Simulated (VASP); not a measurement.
# GeSb2Te4 (R3m) in VASP: single point with PBEsol

Aim: the single point of GeSb2Te4 with PBEsol.

Everything below comes from runs of VASP 6.6.1. Logs are shortened: lines on timing, memory, paths and dates and some standing lists are left out, and cuts for length are marked.

## (1) The cell of the first run

The structure is trigonal, space group R3m (No. 160). The conventional cell has a = 4.199 Å, b = 4.199 Å, c = 41.900 Å, α = 90.00°, β = 90.00°, γ = 120.00°. Ge (site symmetry 3m) has 6 Te at 2.81 to 3.16 Å within 3.7 Å. Sb (site symmetry 3m) has 6 Te at 2.97 to 3.15 Å within 3.9 Å. Within 3.9 Å of Sb (site symmetry 3m) lie 6 Te at 2.99 to 3.12 Å. Te (site symmetry 3m) has 3 Sb at 2.97 Å and 3 Te at 3.89 Å within 3.9 Å. Within 4.2 Å of Te (site symmetry 3m) lie 6 Sb at 3.12 to 3.15 Å and 6 Te at 4.20 Å. Te (site symmetry 3m) has 3 Sb at 2.99 Å and 3 Ge at 3.16 Å within 3.9 Å. Within 3.7 Å of Te (site symmetry 3m) lie 3 Ge at 2.81 Å.

## (2) Single point, PBEsol

INCAR

```
SYSTEM = GeSb2Te4
PREC     = Accurate       ! precision mode
ENCUT    = 520            ! plane-wave cutoff, eV
EDIFF    = 1E-6           ! SCF threshold, eV
ISMEAR   = -1             ! smearing method
SIGMA    = 0.03           ! smearing width, eV
LREAL    = .FALSE.        ! projectors in reciprocal space
LASPH    = .TRUE.         ! aspherical terms in the spheres
NELM     = 80             ! most SCF steps
ALGO     = Normal         ! electronic algorithm
ISIF     = 2              ! what is computed and relaxed
LWAVE    = .FALSE.        ! write WAVECAR
LCHARG   = .TRUE.         ! write CHGCAR
GGA      = PS             ! functional
LELF     = .TRUE.         ! ELF
LVHAR    = .TRUE.       
NBANDS   = 33             ! bands
```

KPOINTS

```
regular mesh
0
G
  6 6 6
  0 0 0
```

POSCAR

```
GeSb2Te4
1.0
    2.0997473601      1.2122897036     13.9666451569
   -2.0997473601      1.2122897036     13.9666451569
    0.0000000000     -2.4245794071     13.9666451569
Ge Sb Te
1 2 4
Direct
    0.6147827083      0.6147827083      0.6147827083
    0.1337404825      0.1337404825      0.1337404825
    0.3718591024      0.3718591024      0.3718591024
    0.5081890928      0.5081890928      0.5081890928
    0.7522331942      0.7522331942      0.7522331942
    0.9965939194      0.9965939194      0.9965939194
    0.2476025003      0.2476025003      0.2476025003
```

Potentials or basis: VASP PAW PBE potentials, release 64 (Ge_d, Sb, Te).

The run is started by

```
> cat potpaw_PBE.64/Ge_d/POTCAR potpaw_PBE.64/Sb/POTCAR potpaw_PBE.64/Te/POTCAR > POTCAR
> mpirun -np 1 vasp_std > vasp.out
```

OUTCAR:

```text
SYSTEM = GeSb2Te4
   PREC = Accurate
   ENCUT = 520
   EDIFF = 1E-6
   ISMEAR = -1
   LREAL = .FALSE.
   LASPH = .TRUE.
   NELM = 80
   ISIF = 2
   GGA = PS

 ion  position               nearest neighbor table
   1  0.615  0.615  0.615-   7 2.81   7 2.81   7 2.81   6 3.16   6 3.16   6 3.16
   2  0.134  0.134  0.134-   4 2.97   4 2.97   4 2.97   5 3.15   5 3.15   5 3.15
   3  0.372  0.372  0.372-   6 2.99   6 2.99   6 2.99   5 3.12   5 3.12   5 3.12
   4  0.508  0.508  0.508-   2 2.97   2 2.97   2 2.97
   5  0.752  0.752  0.752-   3 3.12   3 3.12   3 3.12   2 3.15   2 3.15   2 3.15
   6  0.997  0.997  0.997-   3 2.99   3 2.99   3 2.99   1 3.16   1 3.16   1 3.16
   7  0.248  0.248  0.248-   1 2.81   1 2.81   1 2.81

  LATTYP: Found a trigonal (rhomboedric) cell.
 ALAT       =    14.1755339314
 COS(alpha) =     0.9561181194

  Lattice vectors:

 A1 = (   2.0997473601,   1.2122897036,  13.9666451569)
 A2 = (  -2.0997473601,   1.2122897036,  13.9666451569)
 A3 = (   0.0000000000,  -2.4245794071,  13.9666451569)

Analysis of symmetry for initial positions (statically):
=====================================================================
 Subroutine PRICEL returns:
 Original cell was already a primitive cell.

 Routine SETGRP: Setting up the symmetry group for a
 trigonal (rhombohedral) supercell.

 Subroutine GETGRP returns: Found  6 space group operations
 (whereof  6 operations were pure point group operations)
 out of a pool of 12 trial point group operations.

The static configuration has the point symmetry C_3v.

Analysis of symmetry for dynamics (positions and initial velocities):
=====================================================================
 Subroutine PRICEL returns:
 Original cell was already a primitive cell.

 Routine SETGRP: Setting up the symmetry group for a
 trigonal (rhombohedral) supercell.

 Subroutine GETGRP returns: Found  6 space group operations
 (whereof  6 operations were pure point group operations)
 out of a pool of 12 trial point group operations.

The dynamic configuration has the point symmetry C_3v.

 Subroutine INISYM returns: Found  6 space group operations
 (whereof  6 operations are pure point group operations),
 and found     1 'primitive' translations

----------------------------------------------------------------------------------------

                                     Primitive cell

  volume of cell :     213.3127

  direct lattice vectors                    reciprocal lattice vectors
     2.099747360  1.212289704 13.966645157     0.238123886  0.137480889  0.023866385
    -2.099747360  1.212289704 13.966645157    -0.238123886  0.137480889  0.023866385
     0.000000000 -2.424579407 13.966645157     0.000000000 -0.274961779  0.023866385

  length of vectors
    14.175533931 14.175533931 14.175533931     0.275995623  0.275995623  0.275995623

  position of ions in fractional coordinates (direct lattice)
     0.614782708  0.614782708  0.614782708
     0.133740483  0.133740483  0.133740483
     0.371859102  0.371859102  0.371859102
     0.508189093  0.508189093  0.508189093
     0.752233194  0.752233194  0.752233194
     0.996593919  0.996593919  0.996593919
     0.247602500  0.247602500  0.247602500

  ion indices of the primitive-cell ions
   primitive index   ion index
                 1           1
                 2           2
                 3           3
                 4           4
                 5           5
                 6           6
                 7           7

----------------------------------------------------------------------------------------

 KPOINTS: regular mesh

Automatic generation of k-mesh.
 Grid dimensions read from file:
 generate k-points for:    6    6    6

 Generating k-lattice:

  Cartesian coordinates                     Fractional coordinates (reciprocal lattice)
     0.039687314  0.022913482  0.003977731     0.166666667  0.000000000 -0.000000000
    -0.039687314  0.022913482  0.003977731     0.000000000  0.166666667 -0.000000000
     0.000000000 -0.045826963  0.003977731     0.000000000  0.000000000  0.166666667

  Length of vectors
     0.045999271  0.045999271  0.045999271

  Shift w.r.t. Gamma in fractional coordinates (k-lattice)
     0.000000000  0.000000000  0.000000000

 Subroutine IBZKPT returns following result:
 ===========================================

 Found     32 irreducible k-points:

 Following reciprocal coordinates:
            Coordinates               Weight
  0.000000  0.000000  0.000000      1.000000
  0.166667  0.000000 -0.000000      6.000000
  0.333333  0.000000 -0.000000      6.000000
  0.500000  0.000000 -0.000000      3.000000
  0.166667  0.166667 -0.000000      6.000000
  0.333333  0.166667 -0.000000     12.000000
[... 16 lines left out ...]
  0.500000  0.500000  0.166667      6.000000
 -0.333333  0.500000  0.166667     12.000000
 [... further k-points ...]
   k-points           NKPTS =     32   k-points in BZ     NKDIM =     32   number of bands    NBANDS=     33
   number of dos      NEDOS =    301   number of ions     NIONS =      7
   total plane-waves  NPLWV = ******
   dimension x,y,z NGX =   108 NGY =  108 NGZ =  108
   dimension x,y,z NGXF=   216 NGYF=  216 NGZF=  216
   ions per type =               1   2   4
   NGX,Y,Z   is equivalent  to a cutoff of  12.67, 12.67, 12.67 a.u.
   NGXF,Y,Z  is equivalent  to a cutoff of  25.33, 25.33, 25.33 a.u.
 SYSTEM =  GeSb2Te4
   PREC   = accura    normal or accurate (medium, high low for compatibility)
   ISTART =      0    job   : 0-new  1-cont  2-samecut
   ICHARG =      2    charge: 1-file 2-atom 10-const
   ISPIN  =      1    spin polarized calculation?
   LNONCOLLINEAR =      F non collinear calculations
   LSORBIT =      F    spin-orbit coupling
   LASPH  =      T    aspherical Exc in radial PAW
   ENCUT  =  520.0 eV  38.22 Ry    6.18 a.u.  26.36 26.36 26.36*2*pi/ulx,y,z
   NELM   =     80;   NELMIN=  2; NELMDL= -5     # of ELM steps
   EDIFF  = 0.1E-05   stopping-criterion for ELM
   LREAL  =      F    real-space projection
   EDIFFG = 0.1E-04   stopping-criterion for IOM
   NSW    =      0    number of steps for IOM
   IBRION =     -1    ionic relax: 0-MD 1-quasi-New 2-CG
   NFREE  =      0    steps in history (QN), initial steepest desc. (CG)
   ISIF   =      2    stress and relaxation
   ISYM   =      2    0-nonsym 1-usesym 2-fastsym
   POTIM  = 0.5000    time-step for ionic-motion
   TEBEG  =    0.0;   TEEND  =   0.0 temperature during run
   PSTRESS=    0.0 pullay stress
   NELECT =      48.0000    total number of electrons
   NUPDOWN=      -1.0000    fix difference up-down
   EMIN   =  10.00;   EMAX   =-10.00  energy-range for DOS
   EFERMI =   0.00;   METHOD = LEGACY
   ISMEAR =    -1;   SIGMA  =   0.03  broadening in eV -4-tet -1-fermi 0-gaus
   EFERMI_NEDOS =   21; number of points for ismear=-14 and -15
   IALGO  =     38    algorithm
   IMIX   =      4    mixing-type and parameters
     AMIX     =   0.40;   BMIX     =  1.00
     AMIX_MAG =   1.60;   BMIX_MAG =  1.00
  volume/ion in A,a.u.               =      30.47       205.64
  Fermi-wavevector in a.u.,A,eV,Ry     =   0.995748  1.881692 13.490380  0.991515
  Thomas-Fermi vector in A             =   2.127790
   LORBIT       =      0    0 simple, 1 ext, 2 COOP (PROOUT), +10 PAW based schemes
   GGA     = PS    functional components
   LHFCALC =     F    Hartree Fock is set to
   AEXX    =    0.0000 exact exchange contribution
   IVDW    =     0    specifies the selected vdW correction
   LEPSILON=     F    determine dielectric tensor
   LRPA    =     F    only Hartree local field effects (RPA)
 non-spin polarized calculation
  energy-cutoff  :      520.00
  volume of cell :      213.31
 maximum number of plane-waves:      5775
 NGX is ok and might be reduce to   108

 number of electron      47.9999996 magnetization

 Free energy of the ion-electron system (eV)
  ---------------------------------------------------
  ext. energy  EPLUGINS =         0.00000000
  ---------------------------------------------------
  free energy    TOTEN  =       -28.85343414 eV

  energy without entropy =      -28.85321548  energy(sigma->0) =      -28.85332481

 E-fermi :   6.5483     XC(G=0):  -9.5688

 val. band max:        6.4533347497   @ k =   0.5000   0.5000   0.5000
 cond. band min:       6.6899782242   @ k =   0.5000   0.0000  -0.0000
 fundamental gap:      0.2366434745
 Fermi energy:         6.5482768438

 k-point     1 :       0.0000    0.0000    0.0000
  band No.  band energies     occupation
      1     -18.2185      2.00000
      2     -18.2185      2.00000
      3     -18.2046      2.00000
      4     -18.2046      2.00000
      5     -18.1997      2.00000
      6      -7.1169      2.00000
[... 25 lines left out ...]
     32       8.7593      0.00000
     33       8.7593      0.00000

 k-point     2 :       0.1667    0.0000   -0.0000
  band No.  band energies     occupation
      1     -18.2191      2.00000
      2     -18.2177      2.00000
      3     -18.2050      2.00000
      4     -18.2046      2.00000
      5     -18.1992      2.00000
      6      -6.8528      2.00000
[... 25 lines left out ...]
     32       9.2226      0.00000
     33       9.7509      0.00000

 k-point     3 :       0.3333    0.0000   -0.0000
  band No.  band energies     occupation
      1     -18.2203      2.00000
      2     -18.2163      2.00000
      3     -18.2058      2.00000
      4     -18.2045      2.00000
      5     -18.1982      2.00000
      6      -6.1083      2.00000
[... 25 lines left out ...]
     32       9.9708      0.00000
     33      10.0761      0.00000

 k-point     4 :       0.5000    0.0000   -0.0000
  band No.  band energies     occupation
      1     -18.2210      2.00000
      2     -18.2157      2.00000
      3     -18.2062      2.00000
      4     -18.2044      2.00000
      5     -18.1976      2.00000
      6      -5.2822      2.00000
[... 673 lines left out ...]
     32      10.0811      0.00000
     33      10.5993      0.00000

 k-point    23 :       0.5000    0.5000    0.1667
  band No.  band energies     occupation
      1     -18.2203      2.00000
      2     -18.2163      2.00000
      3     -18.2058      2.00000
      4     -18.2045      2.00000
      5     -18.1982      2.00000
      6      -6.0913      2.00000
[... 25 lines left out ...]
     32       9.6199      0.00000
     33      10.0387      0.00000

 k-point    24 :      -0.3333    0.5000    0.1667
  band No.  band energies     occupation
      1     -18.2203      2.00000
      2     -18.2164      2.00000
      3     -18.2059      2.00000
      4     -18.2047      2.00000
      5     -18.1977      2.00000
      6      -5.4589      2.00000
[... 25 lines left out ...]
     32      10.2122      0.00000
     33      10.5479      0.00000

 [... further k-points ...]
[... 5 lines left out ...]
  --------------------------------------------------------------------------------------
  -------------------------------------------------------------------------------------
  Total        0.1030127      0.1030127      0.1208917      0.0000000      0.0000000      0.0000000
  in kB        0.7737214      0.7737214      0.9080090      0.0000000      0.0000000      0.0000000
  external PRESSURE =       0.8184839 kB  Pullay stress =       0.0000000 kB

 VOLUME and BASIS-vectors are now :
 -----------------------------------------------------------------------------
  energy-cutoff  :      520.00
  volume of cell :      213.31
      direct lattice vectors                 reciprocal lattice vectors
     2.099747360  1.212289704 13.966645157     0.238123886  0.137480889  0.023866385
    -2.099747360  1.212289704 13.966645157    -0.238123886  0.137480889  0.023866385
     0.000000000 -2.424579407 13.966645157     0.000000000 -0.274961779  0.023866385

 POSITION                                       TOTAL-FORCE (eV/Angst)
 -----------------------------------------------------------------------------------
      0.00000      0.00000     25.75936         0.000000      0.000000      0.018442
      0.00000      0.00000      5.60372         0.000000     -0.000000     -0.042101
      0.00000      0.00000     15.58087         0.000000      0.000000      0.021417
      0.00000      0.00000     21.29309         0.000000      0.000000      0.040562
      0.00000      0.00000     31.51852         0.000000      0.000000      0.007127
      0.00000      0.00000     41.75722         0.000000     -0.000000     -0.027824
      0.00000      0.00000     10.37453         0.000000     -0.000000     -0.017622
 -----------------------------------------------------------------------------------
    total drift:                               -0.000000      0.000000     -0.001519

  FREE ENERGIE OF THE ION-ELECTRON SYSTEM (eV)
  ---------------------------------------------------
  free  energy   TOTEN  =       -28.8534341369 eV

  energy  without entropy=      -28.8532154847  energy(sigma->0) =      -28.85332481
```

Run time: 33 min. Hardware: 1 thread of Intel Xeon Platinum 8559C (Emerald Rapids), shared host; peak memory 2 GiB.

What came out:

```yaml
Free_energy: -28.8534 eV
Pressure: 0.1 GPa
Largest_force: 0.042 eV/Å
Band_gap_on_the_k_mesh: 0.24 eV (least direct gap 0.34 eV)
```

Forces in eV/Å, atoms in the order of the input:
```
Ge   0.000  0.000  0.018
Sb   0.000  0.000 -0.042
Sb   0.000  0.000  0.021
Te   0.000  0.000  0.041
Te   0.000  0.000  0.007
Te   0.000  0.000 -0.028
Te   0.000  0.000 -0.018
```

Caveat: the PAW data sets were made with another functional, which shifts forces and pressure a little; spin-orbit coupling is left out, which moves the levels of the heavy elements.
